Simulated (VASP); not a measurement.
The system is TaN.

```
Ta N
1.0
     0.00000    2.20863    2.20863
     2.20863    0.00000    2.20863
     2.20863    2.20863    0.00000
Ta N
1 1
Direct
  0.50000 0.50000 0.50000
  0.00000 0.00000 0.00000
```

* Program: VASP 6.6.1
* Task: relaxation of cell and atoms
* Functional: LDA
* Potentials or basis: VASP PAW LDA potentials, release 64 (Ta_sv_GW, N)
* Cutoff: 700 eV
* k mesh: 16 × 16 × 16
* Occupations: gaussian, width 0.1 eV
* Spin: no spin polarisation

At the start: pressure -15.1 GPa; volume 10.77 Å³/atom.

Q: Where does the relaxation end?

A: Over 7 steps the energy falls by 22.9 meV/atom and the volume is 10.31 Å³/atom (-4.3 %); space group Fm-3m (No. 225, to 0.1 Å) before and after.

The path:
```csv
step,energy change (eV),largest force (eV/Å),pressure (GPa),volume (Å³)
1,0.0000,0.0000,-15.12,21.55
2,0.2556,0.0000,50.98,18.53
3,-0.0457,0.0000,-0.66,20.65
4,-0.0457,0.0000,-0.08,20.62
5,-0.0457,0.0000,0.25,20.60
6,-0.0457,0.0000,-0.51,20.64
7,-0.0457,0.0000,0.00,20.62
```

Final structure:
```
Ta N
1.0
     0.00000    2.17635    2.17635
     2.17635    0.00000    2.17635
     2.17635    2.17635    0.00000
Ta N
1 1
Cartesian
  2.1764 2.1764 2.1764
  0.0000 0.0000 0.0000
```

Caveat: the highest band is partly filled, so the run has too few bands.

The LDA cell relaxation behind this (2 atoms in its input) took 2.4 min of wall time on one MPI rank of Intel Xeon 6975P-C (Granite Rapids). Launch command: `mpirun -np 1 vasp_std > vasp.out`. The host was shared with other jobs.
